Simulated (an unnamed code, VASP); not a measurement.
**One calculation of CuO, two programs**

```
Cu O
1.0
     4.08507    0.00000    0.00000
     0.00000    4.10072    0.00000
     0.00000    0.00000    5.29596
Cu O
4 4
Direct
  0.25000 0.25000 0.50000
  0.25000 0.75000 0.00000
  0.75000 0.75000 0.50000
  0.75000 0.25000 0.00000
  0.50000 0.00000 0.75000
  0.50000 0.00000 0.25000
  0.00000 0.50000 0.75000
  0.00000 0.50000 0.25000
```

Change from the starting cell: strain along c alone, the other axes held, atoms relaxed: +4.0 %.

Alike in both runs: task single point; functional PBEsol; k mesh 10 × 10 × 8; occupations gaussian, width 0.1 eV; no spin polarisation.

|  | VASP | unnamed code |
| --- | --- | --- |
| version | VASP 6.6.1 | unnamed code |
| potentials or method | VASP PAW PBE potentials, release 64 (Cu, O) | scalar-relativistic, plane waves, PAW |
| plane-wave cutoff (eV) | 520 | 420 |
| valence electrons in the cell | 68 | 100 |

```csv
,VASP,unnamed code,unnamed code less VASP
gap on the k mesh at the Fermi level (eV),none,none,-
pressure (GPa),-7.3,-7.8,-0.50
"traceless stress, the component that is largest in VASP (GPa)",-5.40,-5.68,-0.285
```

VASP's potentials were made for PBE, not for PBEsol. A gap of «none» marks a metal or a gap that the smearing closes. VASP's potentials hold 68 valence electrons a cell and the unnamed code's 100, so a difference there can come from the potentials and not from the codes.

Time and hardware:

- unnamed code: 32 s of wall time on 1 thread of an Intel Xeon Platinum 8375C (Ice Lake), started by `dft run input.yaml --threads 1 --pin off --max-ram 2560MiB --backend cpu --events-out ev --progress --plain --runs-dir out`.

Each time is that of a single run on a shared host, so it is rough. A run may also have computed things that aren't shown. The unnamed code was a development build. These times show the scale of the cost.
